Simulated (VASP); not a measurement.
# Cu in VASP: further runs

The runs below take Cu through single point, with LDA, PBE.

All numbers are computed with VASP 6.6.1; they aren't measurements. Logs are shortened: lines on timing, memory, paths and dates and some standing lists are left out, and cuts for length are marked.

## 1. The cell of the first run

Symmetry: I4/mmm, No. 139, tetragonal system. The conventional cell has a = 2.886 Å, b = 2.886 Å, c = 2.752 Å, α = 90.00°, β = 90.00°, γ = 90.00°. Within 3.2 Å of Cu (site symmetry 4/mmm) lie 14 Cu at 2.46 to 2.89 Å.

## 2. Single point, LDA

Contents of INCAR:

```
  ALGO = Normal
  EDIFF = 1E-6
  ENCUT = 600
  GGA = CA
  GGA_COMPAT = F
  ISIF = 2
  ISMEAR = 0
  LASPH = T
  LCHARG = T
  LELF = T
  LREAL = F
  LVHAR = T
  LWAVE = F
  NBANDS = 12
  NELM = 120
  PREC = Accurate
  SIGMA = 0.1
```

Contents of KPOINTS:

```
k-points
0
Gamma
  20 20 20
```

Contents of POSCAR:

```
Cu
1.0
   -1.4427933200      1.4427933200      1.3760814500
    1.4427933200     -1.4427933200      1.3760814500
    1.4427933200      1.4427933200     -1.3760814500
Cu
1
Direct
    0.0000000000      0.0000000000      0.0000000000
```

Potentials or basis: VASP PAW LDA potentials, release 64 (Cu).

The run is started by

```sh
cat potpaw_LDA.64/Cu/POTCAR > POTCAR
mpirun -np 1 vasp_std > vasp.out
```

OUTCAR:

```text
EDIFF = 1E-6
   ENCUT = 600
   GGA = CA
   ISIF = 2
   ISMEAR = 0
   LASPH = T
   LREAL = F
   NELM = 120
   PREC = Accurate

 ion  position               nearest neighbor table
   1  0.000  0.000  0.000-

  LATTYP: Found a body centered tetragonal cell.
 ALAT       =     2.8855866400
 C/A-ratio  =     0.9537620052

  Lattice vectors:

 A1 = (  -1.4427933200,   1.4427933200,   1.3760814500)
 A2 = (   1.4427933200,  -1.4427933200,   1.3760814500)
 A3 = (   1.4427933200,   1.4427933200,  -1.3760814500)

Analysis of symmetry for initial positions (statically):
=====================================================================
 Subroutine PRICEL returns:
 Original cell was already a primitive cell.

 Routine SETGRP: Setting up the symmetry group for a
 body centered tetragonal supercell.

 Subroutine GETGRP returns: Found 16 space group operations
 (whereof 16 operations were pure point group operations)
 out of a pool of 16 trial point group operations.

The static configuration has the point symmetry D_4h.

Analysis of symmetry for dynamics (positions and initial velocities):
=====================================================================
 Subroutine PRICEL returns:
 Original cell was already a primitive cell.

 Routine SETGRP: Setting up the symmetry group for a
 body centered tetragonal supercell.

 Subroutine GETGRP returns: Found 16 space group operations
 (whereof 16 operations were pure point group operations)
 out of a pool of 16 trial point group operations.

The dynamic configuration has the point symmetry D_4h.

 Subroutine INISYM returns: Found 16 space group operations
 (whereof 16 operations are pure point group operations),
 and found     1 'primitive' translations

----------------------------------------------------------------------------------------

                                     Primitive cell

  volume of cell :      11.4581

  direct lattice vectors                    reciprocal lattice vectors
    -1.442793320  1.442793320  1.376081450     0.000000000  0.346549983  0.363350585
     1.442793320 -1.442793320  1.376081450     0.346549983  0.000000000  0.363350585
     1.442793320  1.442793320 -1.376081450     0.346549983  0.346549983  0.000000000

  length of vectors
     2.461078074  2.461078074  2.461078074     0.502116060  0.502116060  0.490095685

  position of ions in fractional coordinates (direct lattice)
     0.000000000  0.000000000  0.000000000

  ion indices of the primitive-cell ions
   primitive index   ion index
                 1           1

[... 82 lines left out ...]
   NELECT =      11.0000    total number of electrons
   NUPDOWN=      -1.0000    fix difference up-down
   EMIN   =  10.00;   EMAX   =-10.00  energy-range for DOS
   EFERMI =   0.00;   METHOD = LEGACY
   ISMEAR =     0;   SIGMA  =   0.10  broadening in eV -4-tet -1-fermi 0-gaus
   EFERMI_NEDOS =   21; number of points for ismear=-14 and -15
   IALGO  =     38    algorithm
   IMIX   =      4    mixing-type and parameters
     AMIX     =   0.40;   BMIX     =  1.00
     AMIX_MAG =   1.60;   BMIX_MAG =  1.00
  volume/ion in A,a.u.               =      11.46        77.32
  Fermi-wavevector in a.u.,A,eV,Ry     =   1.614984  3.051878 35.486359  2.608174
  Thomas-Fermi vector in A             =   2.709805
   LORBIT       =      0    0 simple, 1 ext, 2 COOP (PROOUT), +10 PAW based schemes
   GGA     = CA    functional components
   LHFCALC =     F    Hartree Fock is set to
   AEXX    =    0.0000 exact exchange contribution
   IVDW    =     0    specifies the selected vdW correction
   LEPSILON=     F    determine dielectric tensor
   LRPA    =     F    only Hartree local field effects (RPA)
 non-spin polarized calculation
 Gauss-broadening in eV      SIGMA  =   0.10
  energy-cutoff  :      600.00
  volume of cell :       11.46
 maximum number of plane-waves:       400
   NGX =  9   NGY =  9   NGZ =  9

 number of electron      11.0000000 magnetization

 Free energy of the ion-electron system (eV)
  ---------------------------------------------------
  ext. energy  EPLUGINS =         0.00000000
  ---------------------------------------------------
  free energy    TOTEN  =        -4.65667374 eV

  energy without entropy =       -4.65441151  energy(sigma->0) =       -4.65554262

 E-fermi :   7.7219     XC(G=0): -13.2819

 val. band max:        7.7181313186   @ k =   0.3000   0.1000   0.1000
 cond. band min:       7.7235143381   @ k =   0.5000   0.3000   0.0500
 fundamental gap:      0.0053830195
 Fermi energy:         7.7219371123

 k-point     1 :       0.0000    0.0000    0.0000
  band No.  band energies     occupation
      1      -1.8513      2.00000
      2       4.3473      2.00000
      3       4.5447      2.00000
      4       4.5447      2.00000
      5       5.4345      2.00000
      6       5.6467      2.00000
      7      32.6569      0.00000
      8      32.6569      0.00000
      9      33.9136      0.00000
     10      36.4415      0.00000
     11      36.4415      0.00000
     12      36.7360      0.00000
[... 331 lines left out ...]
 k-point    24 :      -0.3500    0.0500    0.0000
  band No.  band energies     occupation
      1       1.6806      2.00000
      2       3.8694      2.00000
      3       4.6016      2.00000
      4       5.4814      2.00000
      5       5.6255      2.00000
      6       5.8486      2.00000
      7      18.2194      0.00000
      8      25.3018      0.00000
      9      26.7797      0.00000
     10      30.4062      0.00000
     11      33.2600      0.00000
     12      39.9567      0.00000

 [... further k-points ...]

------------------------ aborting loop because EDIFF is reached ----------------------------------------

  FORCE on cell =-STRESS in cart. coord.  units (eV):
  Direction    XX          YY          ZZ          XY          YZ          ZX
  --------------------------------------------------------------------------------------
  -------------------------------------------------------------------------------------
  Total       -0.4770553     -0.4770553     -0.5305464      0.0000000      0.0000000      0.0000000
  in kB      -66.7063134    -66.7063134    -74.1859294      0.0000000      0.0000000      0.0000000
  external PRESSURE =     -69.1995187 kB  Pullay stress =       0.0000000 kB

 VOLUME and BASIS-vectors are now :
 -----------------------------------------------------------------------------
  energy-cutoff  :      600.00
  volume of cell :       11.46
      direct lattice vectors                 reciprocal lattice vectors
    -1.442793320  1.442793320  1.376081450     0.000000000  0.346549983  0.363350585
     1.442793320 -1.442793320  1.376081450     0.346549983  0.000000000  0.363350585
     1.442793320  1.442793320 -1.376081450     0.346549983  0.346549983  0.000000000

 POSITION                                       TOTAL-FORCE (eV/Angst)
 -----------------------------------------------------------------------------------
      0.00000      0.00000      0.00000         0.000000     -0.000000     -0.000000
 -----------------------------------------------------------------------------------
    total drift:                                0.000000     -0.000000      0.000000

  FREE ENERGIE OF THE ION-ELECTRON SYSTEM (eV)
  ---------------------------------------------------
  free  energy   TOTEN  =        -4.6566737375 eV

  energy  without entropy=       -4.6544115085  energy(sigma->0) =       -4.65554262
```

OSZICAR:

```text
N       E                     dE             d eps       ncg     rms          rms(c)
DAV:   1     0.458289529348E+02    0.45829E+02   -0.59219E+03 17068   0.177E+03
DAV:   2    -0.402730968540E+01   -0.49856E+02   -0.45973E+02 15888   0.222E+02
DAV:   3    -0.564031518351E+01   -0.16130E+01   -0.16027E+01 17808   0.448E+01
DAV:   4    -0.565096561408E+01   -0.10650E-01   -0.10649E-01 17316   0.322E+00
DAV:   5    -0.565106851270E+01   -0.10290E-03   -0.10290E-03 17980   0.315E-01    0.789E+00
DAV:   6    -0.505555238147E+01    0.59552E+00   -0.14912E+01 17936   0.771E+01    0.397E+00
DAV:   7    -0.467355284186E+01    0.38200E+00   -0.23698E+00 18060   0.309E+01    0.641E-01
DAV:   8    -0.465782727866E+01    0.15726E-01   -0.76456E-03 19276   0.973E-01    0.242E-01
DAV:   9    -0.465666129341E+01    0.11660E-02   -0.52748E-03 19796   0.125E+00    0.153E-02
DAV:  10    -0.465667198927E+01   -0.10696E-04   -0.25861E-05 18932   0.773E-02    0.494E-03
DAV:  11    -0.465667373299E+01   -0.17437E-05   -0.50635E-07 12404   0.131E-02    0.431E-04
DAV:  12    -0.465667373752E+01   -0.45311E-08   -0.62064E-08  8436   0.258E-03
   1 F= -.46566737E+01 E0= -.46555426E+01  d E =-.226223E-02
```

It took 75 s on 1 thread of Intel Xeon 8259CL, shared host; peak memory 0.21 GiB.

What came out:

- Free energy: -4.6567 eV
- Pressure: -6.9 GPa
- Band gap on the k mesh: zero (an odd number of electrons rules out a gap without spin polarisation)

Stress tensor (GPa, compression positive):
```
-6.67  0.00  0.00
 0.00 -6.67  0.00
 0.00  0.00 -7.42
```

Caveat: the cell stands under tension.

## 3. Single point, PBE

Contents of INCAR:

```
SYSTEM = Cu
ALGO = All
EDIFF = 1E-6
ENCUT = 590
GGA = PE
GGA_COMPAT = .FALSE.
ISEARCH = 1
ISIF = 2
ISMEAR = 0
LASPH = .TRUE.
LCHARG = .FALSE.
LREAL = .FALSE.
LWAVE = .FALSE.
NBANDS = 12
NELM = 300
PREC = Accurate
SIGMA = 0.1
```

Contents of KPOINTS:

```
k-points
0
G
  1 1 1
  0 0 0
```

Contents of POSCAR:

```
Cu
1.0
   -1.4471553690      1.4337440392      1.3601266570
    1.4472463215     -1.4399025159      1.3666790560
    1.4638359032      1.4565830501     -1.3665836942
Cu
1
Direct
   -0.0017728543     -0.0219278576      0.0249258529
```

Potentials or basis: VASP PAW PBE potentials, release 64 (Cu).

The run is started by

```sh
cat potpaw_PBE.64/Cu/POTCAR > POTCAR
mpirun -np 4 vasp_gam > vasp.out
```

Wall time 4.4 s (4 MPI ranks of AMD EPYC 7R43 (Zen 3), shared host); peak memory 0.06 GiB.

The run converged. Its results:

```yaml
Free_energy: -13.8836 eV
Pressure: -88.3 GPa
Band_gap_on_the_k_mesh: zero (an odd number of electrons rules out a gap without spin polarisation)
```

Stress tensor (GPa, compression positive):
```
-91.22  -1.05  -0.01
 -1.05 -90.42   0.23
 -0.01   0.23 -83.16
```

Levels at points of the mesh, in eV from the Fermi level:
```csv
k point,band 2,band 3,band 4,band 5,band 6,band 7,band 8,band 9,band 10,band 11
"(0.00, 0.00, 0.00)",-1.14,-0.81,-0.72,-0.05,-0.04,28.27,28.82,30.23,32.10,32.24
```

Caveat: the k points lie up to 3.16 Å⁻¹ apart, too coarse for converged energies and pressures of a metal.

## 4. Single point, PBE

This run uses another cell than the first one, of 8.93 Å³/atom.

Contents of INCAR:

```
SYSTEM = Cu
PREC = Accurate ; ENCUT = 590
EDIFF = 1E-6 ; ISMEAR = 0
SIGMA = 0.1 ; LREAL = .False.
LASPH = .True. ; NELM = 300
ALGO = All ; ISIF = 2
LWAVE = .False. ; LCHARG = .True.
GGA = PE ; LELF = .True.
LVHAR = .True. ; NBANDS = 12
GGA_COMPAT = .False. ; ISEARCH = 1
```

Contents of KPOINTS:

```
Automatic mesh
0
Gamma
  1 1 1
  0 0 0
```

Contents of POSCAR:

```
Cu
1.0
   -1.3069346094      1.3069346094      1.3068427318
    1.3069346094     -1.3069346094      1.3068427318
    1.3069346094      1.3069346094     -1.3068427318
Cu
1
Direct
    0.0000000000      0.0000000000      0.0000000000
```

The run is started by

```sh
cat potpaw_PBE.64/Cu/POTCAR > POTCAR
mpirun -np 4 vasp_gam > vasp.out
```

Run time: 6.8 s. Hardware: 4 MPI ranks of Intel Xeon Platinum 8259CL at 2.50GHz (Skylake/Cascade Lake), shared host; peak memory 0.09 GiB.

The run converged. Its results:

```
Free energy            : -15.0405 eV
Pressure               : -42.1 GPa
Band gap on the k mesh : zero (an odd number of electrons rules out a gap without spin polarisation)
```

Levels at points of the mesh, in eV from the Fermi level:
```tsv
k point	band 2	band 3	band 4	band 5	band 6	band 7	band 8	band 9	band 10	band 11
(0.00, 0.00, 0.00)	-1.39	-1.39	-1.39	-0.05	-0.05	31.64	31.64	31.65	37.16	37.16
```

Caveat: the k points lie up to 3.40 Å⁻¹ apart, too coarse for converged energies and pressures of a metal.

## 5. Overview

| level | potentials or basis | cell | k mesh | cutoff (eV) | second try | gap on the mesh (eV) | pressure (GPa) |
| --- | --- | --- | --- | --- | --- | --- | --- |
| LDA | VASP PAW LDA potentials, release 64 (Cu) | a = 2.461 Å, angles 108.2, 108.2, 112.0°, 1 atom | 20 × 20 × 20 | 600 | - | none | -6.9 |
| PBE | VASP PAW PBE potentials, release 64 (Cu) | a = 2.449, b = 2.457, c = 2.476 Å, angles 107.7, 108.1, 112.5°, 1 atom | 1 × 1 × 1 | 590 | not_converged | none | -88.3 |
| PBE | VASP PAW PBE potentials, release 64 (Cu) | a = 2.264 Å, angles 109.5°, 1 atom | 1 × 1 × 1 | 590 | not_converged | none | -42.1 |

Alike in all rows: task single point; no spin polarisation; smearing gaussian 0.1 eV.

Caveats: some runs use coarse meshes; the cell stands under tension (at least some runs).

Absolute energies hang on the potentials; compare differences alone.

The gap in the log of VASP goes by the Fermi energy; the results here count the filled bands.